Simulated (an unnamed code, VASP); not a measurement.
One calculation of Al9H, two programs

INCAR

```
SYSTEM = Al9H
  ALGO = Normal
  DIPOL = 0.5 0.5 0.299
  EDIFF = 1E-7
  ENCUT = 520
  GGA = PE
  IDIPOL = 3
  ISIF = 2
  ISMEAR = 0
  LASPH = .True.
  LCHARG = .True.
  LDIPOL = .True.
  LELF = .True.
  LREAL = Auto
  LVACPOTAV = .True.
  LVHAR = .True.
  LWAVE = .False.
  NBANDS = 44
  NELM = 100
  PREC = Accurate
  SIGMA = 0.1
```

KPOINTS

```
k-points
0
Gamma
  5 3 1
  0 0 0
```

Contents of POSCAR:

```
Al9H
1.0
    5.7086446660      0.0000000000      0.0000000000
   -1.4271611665      9.7033329366      0.0000000000
    0.0000000000      0.0000000000     22.7902708839
Al H
18 2
Direct
    0.2662242802      0.0648971207      0.1755134908
    0.7662242802      0.0648971207      0.1755134908
    0.3354843969      0.3419375876      0.2192156219
    0.8354843969      0.3419375876      0.2192156219
    0.1493364202      0.5973456810      0.2279560482
    0.6493364202      0.5973456810      0.2279560482
    0.4631884436      0.8527537744      0.2366964744
    0.9631884436      0.8527537744      0.2366964744
    0.0319869115      0.1277383811      0.2808269846
    0.5319869115      0.1277383811      0.2808269846
    0.0997952748      0.4042696946      0.3301089530
    0.5997952748      0.4042696946      0.3301089530
    0.4144272444      0.6597110304      0.3369829646
    0.9144272444      0.6597110304      0.3369829646
    0.2263180843      0.9111292163      0.3449343063
    0.7263180843      0.9111292163      0.3449343063
    0.2962616061      0.1814597108      0.3857027821
    0.7962616061      0.1814597108      0.3857027821
    0.6062804321      0.3915457330      0.4475712876
    0.6062804321      0.4578200255      0.4475712876
```

Input for the unnamed code:

```yaml
crystal:
  lattice:
    - [5.708644666, 0.0, 0.0]
    - [-1.4271611665, 9.7033329366, 0.0]
    - [0.0, 0.0, 22.7902708839]
  atoms:
    - { symbol: Al, position: [0.2662242802, 0.0648971207, 0.1755134908] }
    - { symbol: Al, position: [0.7662242802, 0.0648971207, 0.1755134908] }
    - { symbol: Al, position: [0.3354843969, 0.3419375876, 0.2192156219] }
    - { symbol: Al, position: [0.8354843969, 0.3419375876, 0.2192156219] }
    - { symbol: Al, position: [0.1493364202, 0.597345681, 0.2279560482] }
    - { symbol: Al, position: [0.6493364202, 0.597345681, 0.2279560482] }
    - { symbol: Al, position: [0.4631884436, 0.8527537744, 0.2366964744] }
    - { symbol: Al, position: [0.9631884436, 0.8527537744, 0.2366964744] }
    - { symbol: Al, position: [0.0319869115, 0.1277383811, 0.2808269846] }
    - { symbol: Al, position: [0.5319869115, 0.1277383811, 0.2808269846] }
    - { symbol: Al, position: [0.0997952748, 0.4042696946, 0.330108953] }
    - { symbol: Al, position: [0.5997952748, 0.4042696946, 0.330108953] }
    - { symbol: Al, position: [0.4144272444, 0.6597110304, 0.3369829646] }
    - { symbol: Al, position: [0.9144272444, 0.6597110304, 0.3369829646] }
    - { symbol: Al, position: [0.2263180843, 0.9111292163, 0.3449343063] }
    - { symbol: Al, position: [0.7263180843, 0.9111292163, 0.3449343063] }
    - { symbol: Al, position: [0.2962616061, 0.1814597108, 0.3857027821] }
    - { symbol: Al, position: [0.7962616061, 0.1814597108, 0.3857027821] }
    - { symbol: H, position: [0.6062804321, 0.391545733, 0.4475712876] }
    - { symbol: H, position: [0.6062804321, 0.4578200255, 0.4475712876] }
basis:
  ecutwfc: 420
kpoints:
  mp_grid: { grid: [5, 3, 1] }
hamiltonian:
  xc: pbe
scf:
  occupations: { method: gaussian, width: 0.1 }
output:
  forces: true
  eigenvalues: true
efield:
  axis: 3
  dipole_correction: true
  ramp_width: 0.04
```

Alike in both runs: task single point; functional PBE; k mesh 5 × 3 × 1; occupations gaussian, width 0.1 eV; no spin polarisation.

```csv
,VASP,unnamed code
version,VASP 6.6.1,unnamed code
potentials or method,"VASP PAW PBE potentials, release 64 (Al, H)","scalar-relativistic, plane waves, PAW"
plane-wave cutoff (eV),520,420
valence electrons in the cell,56,56
```

The unnamed code gave:

- gap on the k mesh at the Fermi level (eV): none
- rms of the force components (eV/Å): 0.919
- work function, face that differs most (eV): 4.18

**Question.** Which values does VASP return?

**Answer.** gap on the k mesh at the Fermi level (eV): none; rms of the force components (eV/Å): 0.925; work function, face that differs most (eV): 4.18.

Atom by atom the forces differ by 0.007 eV/Å (rms over components). A gap of «none» marks a metal or a gap that the smearing closes.

Run times:

- unnamed code: 13 s of wall time on 1 thread of an AMD EPYC 9R45 (Zen 5), started by `dft run input.yaml --threads 1 --pin off --max-ram 3072MiB --backend cpu --events-out ev --progress --plain --runs-dir out`.

Each time is that of a single run on a shared host, so it is rough. A time includes anything else that the run computed. The unnamed code was a development build.
